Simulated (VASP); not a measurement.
Sn4HS8I, 14 atoms in the cell. The cell holds a slab with vacuum, 14 atoms: a = 7.197 Å, b = 7.197 Å, c = 21.245 Å, α = 90.00°, β = 90.00°, γ = 120.00°. 

| Property | Result |
| --- | --- |
| Program | VASP 6.6.1 |
| Task | single point |
| Functional | PBE |
| Potentials or basis | VASP PAW PBE potentials, release 64 (S, Sn_d, I, H) |
| Cutoff | 400 eV |
| k mesh | 5 × 5 × 1 |
| Occupations | fermi-dirac, width 0.05 eV |
| Spin | no spin polarisation |
| Dipole correction | yes |
| Further INCAR settings | ALGO = Normal; EDIFF = 1e-06; NBANDS = 69; NELMDL = -8 |

Potentials or basis: VASP PAW PBE potentials, release 64 (S, Sn_d, I, H).

Run with:

```sh
$ cat potpaw_PBE.64/S/POTCAR potpaw_PBE.64/Sn_d/POTCAR potpaw_PBE.64/I/POTCAR potpaw_PBE.64/H/POTCAR > POTCAR
$ mpirun -np 1 vasp_std > vasp.out
```

Hardware: 1 thread of Intel Xeon 8259CL (shared host).

Problem. How long does it take, and how much memory?

Solution. Wall time 43 min on 1 thread of Intel Xeon 8259CL (shared host), peak memory 0.95 GiB. Counts: scf iterations 27, k points 13.
